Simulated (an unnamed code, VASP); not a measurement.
## One calculation of B2AsH2, two programs

The input INCAR:

```
SYSTEM = B2AsH2
ALGO     = Normal         ! electronic algorithm
EDIFF    = 1E-7           ! SCF threshold, eV
EDIFFG   = -0.04          ! ionic threshold
ENCUT    = 600            ! plane-wave cutoff, eV
GGA      = PE             ! functional
IBRION   = 2              ! ionic algorithm
ISIF     = 3              ! what is computed and relaxed
ISMEAR   = 0              ! smearing method
LASPH    = .True.         ! aspherical terms in the spheres
LCHARG   = .False.        ! write CHGCAR
LREAL    = .False.        ! projectors in reciprocal space
LWAVE    = .False.        ! write WAVECAR
NELM     = 100            ! most SCF steps
NSW      = 90             ! ionic steps
PREC     = Accurate       ! precision mode
SIGMA    = 0.1            ! smearing width, eV
```

KPOINTS

```
k-points
0
Gamma
  6 6 6
  0 0 0
```

Contents of POSCAR:

```
B2AsH2
1.0
    0.0000000000      2.2767586600      5.0187625900
    2.2519433800      0.0000000000      5.0187625900
    2.2519433800      2.2767586600      0.0000000000
B H As
2 2 1
Direct
    0.7500000000      0.7500000000      0.7500000000
    0.2500000000      0.2500000000      0.2500000000
    0.3612000000      0.3612000000      0.6388000000
    0.6388000000      0.6388000000      0.3612000000
    0.0000000000      0.0000000000      0.0000000000
```

Input for the unnamed code:

```yaml
crystal:
  lattice:
    - [0.0, 2.27675866, 5.01876259]
    - [2.25194338, 0.0, 5.01876259]
    - [2.25194338, 2.27675866, 0.0]
  atoms:
    - { symbol: B, position: [0.75, 0.75, 0.75] }
    - { symbol: B, position: [0.25, 0.25, 0.25] }
    - { symbol: H, position: [0.3612, 0.3612, 0.6388] }
    - { symbol: H, position: [0.6388, 0.6388, 0.3612] }
    - { symbol: As, position: [0.0, 0.0, 0.0] }
basis:
  ecutwfc: 420
kpoints:
  mp_grid: { grid: [6, 6, 6] }
hamiltonian:
  xc: pbe
scf:
  occupations: { method: gaussian, width: 0.1 }
  lower_state_search: "off"
output:
  forces: true
  stress: true
  eigenvalues: true
relax:
  adjacent_minimum: "off"
  f_tol: 0.04
  max_steps: 70
  cell: { stress_tol: 0.4 }
```

Change from the starting cell: species swapped into the SrFe2As2 type (Fmmm, No. 69).

Alike in both runs: task relaxation of cell and atoms; functional PBE; k mesh 6 × 6 × 6; occupations gaussian, width 0.1 eV; no spin polarisation.

|  | VASP | unnamed code |
| --- | --- | --- |
| version | VASP 6.6.1 | unnamed code |
| potentials or method | VASP PAW PBE potentials, release 64 (B, H, As) | scalar-relativistic, plane waves, PAW |
| plane-wave cutoff (eV) | 600 | 420 |
| valence electrons in the cell | 13 | 23 |

The unnamed code gave:

| Item | Value |
| --- | --- |
| gap on the k mesh at the Fermi level, each at its own relaxed structure (eV) | none |
| relaxed volume (Å³/atom) | 8.73 |
| relaxed length of the cell vector where the two differ most in proportion (Å) | 5.215 |

Task: What did VASP give for the same quantities?

Result: gap on the k mesh at the Fermi level, each at its own relaxed structure (eV): none; relaxed volume (Å³/atom): 8.72; relaxed length of the cell vector where the two differ most in proportion (Å): 5.235.

A gap of «none» marks a metal or a gap that the smearing closes. VASP's potentials hold 13 valence electrons a cell and the unnamed code's 23, so a difference there can come from the potentials and not from the codes.

Noted on VASP's run: the volume moved by over 15 %.

Run times:

- unnamed code: 147 s of wall time on 1 thread of an Intel Xeon at 2.5 GHz (Skylake/Cascade Lake), started by `dft run input.yaml --threads 1 --pin off --max-ram 2560MiB --backend cpu --events-out ev --progress --plain --runs-dir out`.

Each run was timed once on a host shared with other jobs, which can slow it. The unnamed code's time covers its whole relaxation, of 22 steps. The unnamed code was a development build.
